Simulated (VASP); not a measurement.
Write the native input for VASP 6.6.1 that does the following.

| Item | Value |
| --- | --- |
| Task | single point |
| Functional | r2SCAN |
| Potentials or basis | VASP PAW PBE potentials, release 64 (Ca_sv, O) |
| Cutoff | 660 eV |
| k mesh | 10 × 10 × 10 |
| Occupations | gaussian, width 0.02 eV |
| Spin | no spin polarisation |
| Dipole correction | no |
| Further INCAR settings | ALGO = Normal; EDIFF = 1e-06; NBANDS = 15 |

Crystal: CaO.

```xyz
2
Lattice="0.0000 2.2460 2.2460 2.2460 0.0000 2.2460 2.2460 2.2460 0.0000" Properties=species:S:1:pos:R:3 pbc="T T T"
Ca    0.0000    0.0000    0.0000
O     2.2460    2.2460    2.2460
```

One way to write it, as run:

POSCAR

```
CaO
1.0
    0.0000000000      2.2459877822      2.2459877822
    2.2459877822      0.0000000000      2.2459877822
    2.2459877822      2.2459877822      0.0000000000
Ca O
1 1
Direct
    0.0000000000      0.0000000000      0.0000000000
    0.5000000000      0.5000000000      0.5000000000
```

INCAR.step1

```
PREC = Accurate
ENCUT = 660
ISMEAR = 0
SIGMA = 0.02
LREAL = False
LASPH = True
NELM = 120
NBANDS = 15
GGA = PE
ALGO = Normal
EDIFF = 1E-5
LWAVE = True
LCHARG = False
GGA_COMPAT = False
```

INCAR.step2

```
PREC = Accurate
ENCUT = 660
EDIFF = 1E-6
ISMEAR = 0
SIGMA = 0.02
LREAL = False
LASPH = True
NELM = 120
ALGO = Normal
ISIF = 2
LWAVE = False
LCHARG = False
METAGGA = R2SCAN
LMIXTAU = True
NBANDS = 15
ISTART = 1
GGA_COMPAT = False
```

KPOINTS

```
regular mesh
0
Gamma
  10 10 10
```

Potentials or basis: VASP PAW PBE potentials, release 64 (Ca_sv, O).

Command:

```bash
$ cat potpaw_PBE.64/Ca_sv/POTCAR potpaw_PBE.64/O/POTCAR > POTCAR
$ cp INCAR.step1 INCAR
$ mpirun -np 1 vasp_std > vasp.out
$ cp INCAR.step2 INCAR
$ mpirun -np 1 vasp_std > vasp.out
```

It gave:

```yaml
Pressure: 37.1 GPa
Band_gap_on_the_k_mesh: 4.02 eV (least direct gap 4.30 eV)
```

Caveat: the cell stands under pressure; the PAW data sets were made with another functional, which shifts forces and pressure a little.

Run time: 110 s on 1 thread of Intel(R) Xeon(R) Processor (Emerald Rapids), with other jobs on the host, peak memory 0.18 GiB.
